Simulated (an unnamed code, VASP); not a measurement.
# One calculation of LiHgS, two programs

```
Li Hg S
1.0
     4.05315    0.00000    0.00000
     0.00000    4.05315    0.00000
     0.00000    0.00000    7.43345
Li Hg S
2 2 2
Direct
  0.00000 0.50000 0.36511
  0.50000 0.00000 0.63489
  0.00000 0.00000 0.00000
  0.50000 0.50000 0.00000
  0.00000 0.50000 0.69167
  0.50000 0.00000 0.30833
```

Alike in both runs: functional PBE; k mesh 4 × 4 × 4; occupations gaussian, width 0.1 eV; no spin polarisation.

The unnamed code relaxed the structure, and its values are those at the end. VASP's run is a single point on that final structure, the one shown.

|  | VASP | unnamed code |
| --- | --- | --- |
| version | VASP 6.6.1 | unnamed code |
| potentials or method | VASP PAW PBE potentials, release 64 (Li_sv, Hg, S) | scalar-relativistic, plane waves, PAW |
| plane-wave cutoff (eV) | 520 | 420 |
| valence electrons in the cell | 42 | 58 |

|  | VASP | unnamed code | unnamed code less VASP |
| --- | --- | --- | --- |
| gap on the k mesh at the Fermi level (eV) | none | none | - |
| rms of the force components (eV/Å) | 0.002 | 0.011 | +0.0084 |

A gap of «none» marks a metal or a gap that the smearing closes. With one functional, cell and mesh, what is left measures potentials, basis and numerics. VASP's potentials hold 42 valence electrons a cell and the unnamed code's 58, so a difference there can come from the potentials and not from the codes.

The k mesh is coarse, so the values compare programs but aren't converged. Spin-orbit coupling is off throughout. Noted on VASP's run: the cutoff is under 1.25 times that of the potentials, so the pressure is a little rough.

Time and hardware:

|  | unnamed code | VASP |
| --- | --- | --- |
| wall time | 12 s | not given |
| run on | 1 thread | 1 core |
| processor | Intel Xeon 6975P-C (Granite Rapids) | AMD EPYC 7R13 (Zen 3) |
| launch command | `dft run input.yaml --threads 1 --pin off --max-ram 2560MiB --backend cpu --events-out ev --progress --plain --runs-dir out` | `mpirun -np 1 vasp_std > vasp.out` |

Each time is that of a single run on a host shared with other jobs, which can slow it. The unnamed code's time covers its whole relaxation, of 5 steps. The unnamed code was a development build.
